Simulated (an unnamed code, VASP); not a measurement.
**Two plane-wave programs on BaTiO3**

File INCAR:

```
  ALGO = Normal
  EDIFF = 1E-6
  ENCUT = 1340
  GGA = PE
  GGA_COMPAT = F
  ISIF = 2
  ISMEAR = 0
  LASPH = T
  LCHARG = F
  LREAL = F
  LWAVE = F
  NBANDS = 28
  NELM = 120
  PREC = Accurate
  SIGMA = 0.05
```

The input KPOINTS:

```
k-points
0
Gamma
  8 8 8
```

POSCAR

```
BaTiO3
1.0
    4.0192318615      0.0000000000      0.0000000000
    0.0000000000      4.0192318615      0.0000000000
    0.0000000000      0.0000000000      3.6977388148
Ba Ti O
1 1 3
Direct
    0.0000000000      0.0000000000      0.0000000000
    0.5000000000      0.5000000000      0.5000000000
    0.5000000000      0.5000000000      0.0000000000
    0.5000000000      0.0000000000      0.5000000000
    0.0000000000      0.5000000000      0.5000000000
```

Input for the unnamed code:

```yaml
crystal:
  lattice:
    - [4.0192318615, 0.0, 0.0]
    - [0.0, 4.0192318615, 0.0]
    - [0.0, 0.0, 3.6977388148]
  atoms:
    - { symbol: Ba, position: [0.0, 0.0, 0.0] }
    - { symbol: Ti, position: [0.5, 0.5, 0.5] }
    - { symbol: O, position: [0.5, 0.5, 0.0] }
    - { symbol: O, position: [0.5, 0.0, 0.5] }
    - { symbol: O, position: [0.0, 0.5, 0.5] }
basis:
  ecutwfc: 420
kpoints:
  mp_grid: { grid: [8, 8, 8] }
hamiltonian:
  xc: pbe
scf:
  occupations: { method: gaussian, width: 0.05 }
output:
  forces: true
  stress: true
  eigenvalues: true
```

Change from the starting cell: strain +0.000 along x and y, -0.080 along z, atoms carried along.

Alike in both runs: task single point; functional PBE; k mesh 8 × 8 × 8; occupations gaussian, width 0.05 eV; no spin polarisation.

|  | VASP | unnamed code |
| --- | --- | --- |
| version | VASP 6.6.1 | unnamed code |
| potentials or method | VASP PAW PBE potentials, release 64 (Ba_sv, Ti_sv, O_h) | scalar-relativistic, plane waves, PAW |
| plane-wave cutoff (eV) | 1340 | 420 |
| valence electrons in the cell | 40 | 40 |

```tsv
	VASP	unnamed code	unnamed code less VASP
gap on the k mesh at the Fermi level (eV)	1.67	1.74	+0.069
least direct gap on the mesh (eV)	1.75	1.79	+0.039
pressure (GPa)	20.6	18.4	-2.14
traceless stress, the component that is largest in VASP (GPa)	16.64	16.35	-0.294
```

The functional is the same, so the differences come from potentials, cutoffs and numerics.

Spin-orbit coupling is off throughout.

Time and hardware:

- unnamed code: 3.6 s of wall time on 2 threads of an Intel Xeon Platinum 8259CL (Skylake/Cascade Lake), started by `dft run input.yaml --threads 2 --pin off --max-ram 5120MiB --backend cpu --events-out ev --progress --plain --runs-dir out`.

Each time is that of a single run on a host shared with other jobs, which can slow it. A run may also have computed things that aren't shown. The unnamed code was a development build. These times show the scale of the cost.
